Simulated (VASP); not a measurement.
The system is Fe.

```
Fe
1.0
    -1.36502    1.36502    1.36502
     1.36502   -1.36502    1.36502
     1.36502    1.36502   -1.36502
Fe
1
Direct
  0.00000 0.00000 0.00000
```

Base run:

- Program: VASP 6.6.1
- Functional: r2SCAN
- Potentials or basis: VASP PAW PBE potentials, release 64 (Fe)
- Cutoff: 660 eV
- k mesh: 16 × 16 × 16
- Occupations: fermi-dirac, width 0.6 eV
- Spin: no spin polarisation

Its results: band gap on the k mesh zero (band 4 reaches 8.15 eV, above the bottom of band 5 at 6.01 eV); pressure 16.7 GPa.

The run is repeated on the same cell with these changes: occupations from fermi-dirac, width 0.6 eV to fermi-dirac, width 0.1 eV. What comes out?

Band gap on the k mesh zero (band 4 reaches 7.98 eV, above the bottom of band 5 at 5.86 eV); pressure 0.6 GPa.

Caveats: the PAW data sets were made with another functional, which shifts forces and pressure a little; the run has no spin polarisation.

Of two timed runs behind this (r2SCAN single point), the shorter took 34 s of wall time and the longer 35 s, on one MPI rank of Intel Xeon Platinum 8559C (Emerald Rapids). Launch command: `mpirun -np 1 vasp_std > vasp.out`. The hosts were shared with other jobs, which can slow a run.
